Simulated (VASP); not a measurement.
# LiTaO3 (R3c) in VASP: single point with r2SCAN

Aim: the single point of LiTaO3 with r2SCAN.

Program: VASP 6.6.1. These are calculated values, not measurements. Logs are shortened: lines on timing, memory, paths and dates and some standing lists are left out, and cuts for length are marked.

## 1. The cell of the first run

It takes space group R3c (No. 161, trigonal). The conventional cell has a = 5.237 Å, b = 5.237 Å, c = 14.072 Å, α = 90.00°, β = 90.00°, γ = 120.00°. Li (site symmetry 3) has 6 O at 2.08 to 2.32 Å within 2.7 Å. Within 2.6 Å of Ta (site symmetry 3) lie 6 O at 1.95 to 2.11 Å. Within 2.6 Å of O (site symmetry 1) lie 2 Ta at 1.95 to 2.11 Å and 2 Li at 2.08 to 2.32 Å.

## 2. Single point, r2SCAN (11.14 Å³/atom)

POSCAR

```
LiTaO3
1.0
    2.6183440077      1.5117016176      4.6908110005
   -2.6183440077      1.5117016176      4.6908110005
    0.0000000000     -3.0234032353      4.6908110005
Li Ta O
2 2 6
Direct
    0.7794306081      0.7794306081      0.7794306081
    0.2794306081      0.2794306081      0.2794306081
    0.4965060510      0.4965060510      0.4965060510
    0.9965060510      0.9965060510     -0.0034939490
    0.6124006632      0.2217381982      0.8619244794
    0.8619244794      0.6124006632      0.2217381982
    0.1124006632      0.3619244794      0.7217381982
    0.2217381982      0.8619244794      0.6124006632
    0.7217381982      0.1124006632      0.3619244794
    0.3619244794      0.7217381982      0.1124006632
```

INCAR.step1

```
  PREC = Accurate
  ENCUT = 830
  ISMEAR = 0
  SIGMA = 0.01
  LREAL = False
  LASPH = True
  NELM = 120
  NBANDS = 43
  GGA = PE
  ALGO = Normal
  EDIFF = 1E-5
  LWAVE = True
  LCHARG = False
  GGA_COMPAT = False
```

INCAR.step2

```
  PREC = Accurate
  ENCUT = 830
  EDIFF = 1E-6
  ISMEAR = 0
  SIGMA = 0.01
  LREAL = False
  LASPH = True
  NELM = 120
  ALGO = Normal
  ISIF = 2
  LWAVE = False
  LCHARG = False
  METAGGA = R2SCAN
  LMIXTAU = True
  NBANDS = 43
  ISTART = 1
  GGA_COMPAT = False
```

KPOINTS

```
Automatic mesh
0
Gamma
  6 6 6
```

Potentials or basis: VASP PAW PBE potentials, release 64 (Li_sv, Ta_pv, O).

The run is started by

```console
cat potpaw_PBE.64/Li_sv/POTCAR potpaw_PBE.64/Ta_pv/POTCAR potpaw_PBE.64/O/POTCAR > POTCAR
cp INCAR.step1 INCAR
mpirun -np 1 vasp_std > vasp.out
cp INCAR.step2 INCAR
mpirun -np 1 vasp_std > vasp.out
```

OUTCAR:

```text
PREC = Accurate
   ENCUT = 830
   EDIFF = 1E-6
   ISMEAR = 0
   LREAL = False
   LASPH = True
   NELM = 120
   ISIF = 2
   METAGGA = R2SCAN
   ISTART = 1

 ion  position               nearest neighbor table
   1  0.779  0.779  0.779-  10 2.08   9 2.08   7 2.08   4 3.05   3 3.11   3 3.11   3 3.11
   2  0.279  0.279  0.279-   8 2.08   5 2.08   6 2.08   3 3.05   4 3.11   4 3.11   4 3.11
   3  0.497  0.497  0.497-   6 1.95   5 1.95   8 1.95   7 2.11  10 2.11   9 2.11   2 3.05   1 3.11
                             1 3.11   1 3.11
   4  0.997  0.997  0.997-   7 1.95   9 1.95  10 1.95   6 2.11   8 2.11   5 2.11   1 3.05   2 3.11
                             2 3.11   2 3.11
   5  0.612  0.222  0.862-   3 1.95   2 2.08   4 2.11
   6  0.862  0.612  0.222-   3 1.95   2 2.08   4 2.11
   7  0.112  0.362  0.722-   4 1.95   1 2.08   3 2.11
   8  0.222  0.862  0.612-   3 1.95   2 2.08   4 2.11
   9  0.722  0.112  0.362-   4 1.95   1 2.08   3 2.11
  10  0.362  0.722  0.112-   4 1.95   1 2.08   3 2.11

  LATTYP: Found a trigonal (rhomboedric) cell.
 ALAT       =     5.5807414351
 COS(alpha) =     0.5597497582

  Lattice vectors:

 A1 = (   2.6183440077,   1.5117016176,   4.6908110005)
 A2 = (  -2.6183440077,   1.5117016176,   4.6908110005)
 A3 = (   0.0000000000,  -3.0234032353,   4.6908110005)

Analysis of symmetry for initial positions (statically):
=====================================================================
 Subroutine PRICEL returns:
 Original cell was already a primitive cell.

 Routine SETGRP: Setting up the symmetry group for a
 trigonal (rhombohedral) supercell.

 Subroutine GETGRP returns: Found  6 space group operations
 (whereof  3 operations were pure point group operations)
 out of a pool of 12 trial point group operations.

The static configuration has the point symmetry C_3 .
 The point group associated with its full space group is C_3v.

Analysis of symmetry for dynamics (positions and initial velocities):
=====================================================================
 Subroutine PRICEL returns:
 Original cell was already a primitive cell.

 Routine SETGRP: Setting up the symmetry group for a
 trigonal (rhombohedral) supercell.

 Subroutine GETGRP returns: Found  6 space group operations
 (whereof  3 operations were pure point group operations)
 out of a pool of 12 trial point group operations.

The dynamic configuration has the point symmetry C_3 .
 The point group associated with its full space group is C_3v.

 Subroutine INISYM returns: Found  6 space group operations
 (whereof  3 operations are pure point group operations),
 and found     1 'primitive' translations

----------------------------------------------------------------------------------------

                                     Primitive cell

  volume of cell :     111.4017

  direct lattice vectors                    reciprocal lattice vectors
     2.618344008  1.511701618  4.690811001     0.190960393  0.110251034  0.071060917
    -2.618344008  1.511701618  4.690811001    -0.190960393  0.110251034  0.071060917
     0.000000000 -3.023403235  4.690811001     0.000000000 -0.220502068  0.071060917

  length of vectors
     5.580741435  5.580741435  5.580741435     0.231669627  0.231669627  0.231669627

  position of ions in fractional coordinates (direct lattice)
     0.779430608  0.779430608  0.779430608
     0.279430608  0.279430608  0.279430608
     0.496506051  0.496506051  0.496506051
     0.996506051  0.996506051  0.996506051
     0.612400663  0.221738198  0.861924479
     0.861924479  0.612400663  0.221738198
     0.112400663  0.361924479  0.721738198
     0.221738198  0.861924479  0.612400663
     0.721738198  0.112400663  0.361924479
     0.361924479  0.721738198  0.112400663

  ion indices of the primitive-cell ions
   primitive index   ion index
                 1           1
                 2           2
                 3           3
                 4           4
                 5           5
                 6           6
                 7           7
                 8           8
                 9           9
                10          10

----------------------------------------------------------------------------------------

 KPOINTS: Automatic mesh

Automatic generation of k-mesh.
 Grid dimensions read from file:
 generate k-points for:    6    6    6

 Generating k-lattice:

  Cartesian coordinates                     Fractional coordinates (reciprocal lattice)
     0.031826732  0.018375172  0.011843486     0.166666667  0.000000000  0.000000000
    -0.031826732  0.018375172  0.011843486     0.000000000  0.166666667  0.000000000
     0.000000000 -0.036750345  0.011843486    -0.000000000 -0.000000000  0.166666667

  Length of vectors
     0.038611605  0.038611605  0.038611605

  Shift w.r.t. Gamma in fractional coordinates (k-lattice)
     0.000000000  0.000000000  0.000000000

 Subroutine IBZKPT returns following result:
 ===========================================

 Found     32 irreducible k-points:

 Following reciprocal coordinates:
            Coordinates               Weight
  0.000000  0.000000  0.000000      1.000000
  0.166667  0.000000  0.000000      6.000000
  0.333333 -0.000000 -0.000000      6.000000
  0.500000 -0.000000  0.000000      3.000000
  0.166667  0.166667  0.000000      6.000000
  0.333333  0.166667 -0.000000     12.000000
[... 16 lines left out ...]
  0.500000  0.500000  0.166667      6.000000
 -0.333333  0.500000  0.166667     12.000000
 [... further k-points ...]
   k-points           NKPTS =     32   k-points in BZ     NKDIM =     32   number of bands    NBANDS=     43
   number of dos      NEDOS =    301   number of ions     NIONS =     10
   total plane-waves  NPLWV = 157464
   dimension x,y,z NGX =    54 NGY =   54 NGZ =   54
   dimension x,y,z NGXF=   108 NGYF=  108 NGZF=  108
   ions per type =               2   2   6
   NGX,Y,Z   is equivalent  to a cutoff of  16.09, 16.09, 16.09 a.u.
   NGXF,Y,Z  is equivalent  to a cutoff of  32.17, 32.17, 32.17 a.u.
 SYSTEM =  unknown system
   PREC   = accura    normal or accurate (medium, high low for compatibility)
   ISTART =      1    job   : 0-new  1-cont  2-samecut
   ICHARG =      0    charge: 1-file 2-atom 10-const
   ISPIN  =      1    spin polarized calculation?
   LNONCOLLINEAR =      F non collinear calculations
   LSORBIT =      F    spin-orbit coupling
   LASPH  =      T    aspherical Exc in radial PAW
   ENCUT  =  830.0 eV  61.00 Ry    7.81 a.u.  13.11 13.11 13.11*2*pi/ulx,y,z
   NELM   =    120;   NELMIN=  2; NELMDL=  0     # of ELM steps
   EDIFF  = 0.1E-05   stopping-criterion for ELM
   LREAL  =      F    real-space projection
   EDIFFG = 0.1E-04   stopping-criterion for IOM
   NSW    =      0    number of steps for IOM
   IBRION =     -1    ionic relax: 0-MD 1-quasi-New 2-CG
   NFREE  =      0    steps in history (QN), initial steepest desc. (CG)
   ISIF   =      2    stress and relaxation
   ISYM   =      2    0-nonsym 1-usesym 2-fastsym
   POTIM  = 0.5000    time-step for ionic-motion
   TEBEG  =    0.0;   TEEND  =   0.0 temperature during run
   PSTRESS=    0.0 pullay stress
   NELECT =      64.0000    total number of electrons
   NUPDOWN=      -1.0000    fix difference up-down
   EMIN   =  10.00;   EMAX   =-10.00  energy-range for DOS
   EFERMI =   0.00;   METHOD = LEGACY
   ISMEAR =     0;   SIGMA  =   0.01  broadening in eV -4-tet -1-fermi 0-gaus
   EFERMI_NEDOS =   21; number of points for ismear=-14 and -15
   IALGO  =     38    algorithm
   IMIX   =      4    mixing-type and parameters
     AMIX     =   0.40;   BMIX     =  1.00
     AMIX_MAG =   1.60;   BMIX_MAG =  1.00
  volume/ion in A,a.u.               =      11.14        75.18
  Fermi-wavevector in a.u.,A,eV,Ry     =   1.360935  2.571795 25.199963  1.852145
  Thomas-Fermi vector in A             =   2.487555
   LORBIT       =      0    0 simple, 1 ext, 2 COOP (PROOUT), +10 PAW based schemes
   METAGGA = R2SCAN    functional components
   LHFCALC =     F    Hartree Fock is set to
   AEXX    =    0.0000 exact exchange contribution
   IVDW    =     0    specifies the selected vdW correction
   LEPSILON=     F    determine dielectric tensor
   LRPA    =     F    only Hartree local field effects (RPA)
 non-spin polarized calculation
 Gauss-broadening in eV      SIGMA  =   0.01
  energy-cutoff  :      830.00
  volume of cell :      111.40
 maximum number of plane-waves:      6106
 NGX is ok and might be reduce to    54
   NGX = 27   NGY = 27   NGZ = 27

 number of electron      63.9999999 magnetization

 Free energy of the ion-electron system (eV)
  ---------------------------------------------------
  ext. energy  EPLUGINS =         0.00000000
  ---------------------------------------------------
  free energy    TOTEN  =      -167.20323890 eV

  energy without entropy =     -167.20323890  energy(sigma->0) =     -167.20323890

 E-fermi :   1.1389     XC(G=0): -11.2736

 val. band max:        0.9807236306   @ k =   0.1667   0.1667   0.1667
 cond. band min:       5.0496148731   @ k =   0.0000   0.0000   0.0000
 fundamental gap:      4.0688912425
 Fermi energy:         1.1389496713

 k-point     1 :       0.0000    0.0000    0.0000
  band No.  band energies     occupation
      1     -43.0030      2.00000
      2     -43.0010      2.00000
      3     -34.0582      2.00000
      4     -34.0582      2.00000
      5     -34.0350      2.00000
      6     -33.9628      2.00000
[... 35 lines left out ...]
     42      11.9971      0.00000
     43      12.3185      0.00000

 k-point     2 :       0.1667    0.0000    0.0000
  band No.  band energies     occupation
      1     -43.0029      2.00000
      2     -43.0011      2.00000
      3     -34.0527      2.00000
      4     -34.0520      2.00000
      5     -34.0273      2.00000
      6     -33.9698      2.00000
[... 35 lines left out ...]
     42      12.1041      0.00000
     43      12.1534      0.00000

 k-point     3 :       0.3333   -0.0000   -0.0000
  band No.  band energies     occupation
      1     -43.0026      2.00000
      2     -43.0015      2.00000
      3     -34.0367      2.00000
      4     -34.0350      2.00000
      5     -34.0065      2.00000
      6     -33.9886      2.00000
[... 35 lines left out ...]
     42      11.7168      0.00000
     43      11.7365      0.00000

 k-point     4 :       0.5000   -0.0000    0.0000
  band No.  band energies     occupation
      1     -43.0020      2.00000
      2     -43.0020      2.00000
      3     -34.0133      2.00000
      4     -34.0133      2.00000
      5     -34.0113      2.00000
      6     -34.0113      2.00000
[... 863 lines left out ...]
     42      11.3469      0.00000
     43      11.7267      0.00000

 k-point    23 :       0.5000    0.5000    0.1667
  band No.  band energies     occupation
      1     -43.0024      2.00000
      2     -43.0017      2.00000
      3     -34.0569      2.00000
      4     -34.0545      2.00000
      5     -34.0425      2.00000
      6     -33.9654      2.00000
[... 35 lines left out ...]
     42      11.4500      0.00000
     43      11.8894      0.00000

 k-point    24 :      -0.3333    0.5000    0.1667
  band No.  band energies     occupation
      1     -43.0022      2.00000
      2     -43.0018      2.00000
      3     -34.0616      2.00000
      4     -34.0600      2.00000
      5     -34.0282      2.00000
      6     -33.9776      2.00000
[... 35 lines left out ...]
     42      11.3959      0.00000
     43      12.0754      0.00000

 [... further k-points ...]

------------------------ aborting loop because EDIFF is reached ----------------------------------------

  FORCE on cell =-STRESS in cart. coord.  units (eV):
  Direction    XX          YY          ZZ          XY          YZ          ZX
  --------------------------------------------------------------------------------------
  -------------------------------------------------------------------------------------
  Total       -8.2031432     -8.2031432     -7.6346900     -0.0000000      0.0000000      0.0000000
  in kB     -117.9774229   -117.9774229   -109.8019421     -0.0000000      0.0000000      0.0000000
  external PRESSURE =    -115.2522626 kB  Pullay stress =       0.0000000 kB

 VOLUME and BASIS-vectors are now :
 -----------------------------------------------------------------------------
  energy-cutoff  :      830.00
  volume of cell :      111.40
      direct lattice vectors                 reciprocal lattice vectors
     2.618344008  1.511701618  4.690811001     0.190960393  0.110251034  0.071060917
    -2.618344008  1.511701618  4.690811001    -0.190960393  0.110251034  0.071060917
     0.000000000 -3.023403235  4.690811001     0.000000000 -0.220502068  0.071060917

 POSITION                                       TOTAL-FORCE (eV/Angst)
 -----------------------------------------------------------------------------------
      0.00000     -0.00000     10.96849        -0.000000      0.000000     -0.015803
      0.00000     -0.00000      3.93227        -0.000000      0.000000     -0.015803
      0.00000     -0.00000      6.98705        -0.000000     -0.000000      0.272670
      0.00000     -0.00000     14.02326        -0.000000     -0.000000      0.272670
      1.02289     -1.34498      7.95591        -0.054693      0.550172     -0.085622
      0.65334      1.55834      7.95591        -0.449117     -0.322452     -0.085622
     -0.65334     -1.46507      5.61051         0.449117     -0.322452     -0.085622
     -1.67623     -0.21336      7.95591         0.503810     -0.227720     -0.085622
      1.59546      0.16673      5.61051         0.054693      0.550172     -0.085622
     -0.94212      1.29834      5.61051        -0.503810     -0.227720     -0.085622
 -----------------------------------------------------------------------------------
    total drift:                                0.000000     -0.000000     -0.050467

  FREE ENERGIE OF THE ION-ELECTRON SYSTEM (eV)
  ---------------------------------------------------
  free  energy   TOTEN  =      -167.2032388960 eV

  energy  without entropy=     -167.2032388960  energy(sigma->0) =     -167.20323890
```

Wall time 65 min (1 thread of Intel Xeon 8259CL, shared host); peak memory 0.59 GiB.

What came out:

```
Free energy            : -167.2032 eV
Pressure               : -11.5 GPa
Largest force          : 0.559 eV/Å
Band gap on the k mesh : 4.07 eV (least direct gap 4.08 eV)
```

Forces on the atoms (eV/Å):
```
Li   0.000  0.000 -0.016
Li   0.000  0.000 -0.016
Ta   0.000  0.000  0.273
Ta   0.000  0.000  0.273
O   -0.055  0.550 -0.086
O   -0.449 -0.322 -0.086
O    0.449 -0.322 -0.086
O    0.504 -0.228 -0.086
O    0.055  0.550 -0.086
O   -0.504 -0.228 -0.086
```

Stress tensor (GPa, compression positive):
```
-11.80   0.00   0.00
  0.00 -11.80   0.00
  0.00   0.00 -10.98
```

Caveat: the cell stands under tension; the PAW data sets were made with another functional, which shifts forces and pressure a little; spin-orbit coupling is left out, which moves the levels of the heavy elements.
